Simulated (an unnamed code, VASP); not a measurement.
## Two plane-wave programs on TaN

```
CELL_PARAMETERS angstrom
1.46193 -2.53214 0.00000
0.00000 0.00000 -2.87048
8.77160 5.06429 0.00000
ATOMIC_POSITIONS crystal
Ta 0.50000 0.50000 0.08333
Ta 0.00000 0.50000 0.33333
Ta 0.50000 0.50000 0.58333
Ta 0.00000 0.50000 0.83333
N 0.50000 0.00000 0.25000
N 0.00000 0.00000 0.50000
N 0.50000 0.00000 0.75000
N 0.00000 0.00000 0.00000
```

Alike in both runs: task single point; functional PBEsol; k mesh 15 × 15 × 5; occupations gaussian, width 0.15 eV; no spin polarisation.

|  | VASP | unnamed code |
| --- | --- | --- |
| version | VASP 6.6.1 | unnamed code |
| potentials or method | VASP PAW PBE potentials, release 64 (Ta_pv, N) | scalar-relativistic, plane waves, PAW |
| plane-wave cutoff (eV) | 520 | 520 |
| valence electrons in the cell | 64 | 72 |

The unnamed code gave:

| Property | Result |
| --- | --- |
| gap on the k mesh at the Fermi level (eV) | none |
| pressure (GPa) | 0.0 |
| traceless stress, the component that is largest in VASP (GPa) | 0.02 |

Q: Which values does VASP return?

A: gap on the k mesh at the Fermi level (eV): none; pressure (GPa): 0.9; traceless stress, the component that is largest in VASP (GPa): 0.18.

VASP's potentials were made for PBE, not for PBEsol, and the unnamed code warns of the same on its side. A gap of «none» marks a metal or a gap that the smearing closes. With one functional, cell and mesh, what is left measures potentials, basis and numerics. VASP's potentials hold 64 valence electrons a cell and the unnamed code's 72, so a difference there can come from the potentials and not from the codes.

Neither program's run includes spin-orbit coupling.

Time and hardware:

|  | VASP | unnamed code |
| --- | --- | --- |
| wall time | not given | 48 s |
| run on | 1 core | 2 threads |
| processor | virtual AMD Turin | Arm Neoverse V1 |
| launch command | `mpirun -np 1 vasp_std > vasp.out` | `dft run input.yaml --threads 2 --pin off --max-ram 4096MiB --backend cpu --events-out ev --progress --plain --runs-dir out` |

Each run was timed once on a shared host, so it is rough. A time includes anything else that the run computed. The unnamed code was a development build.
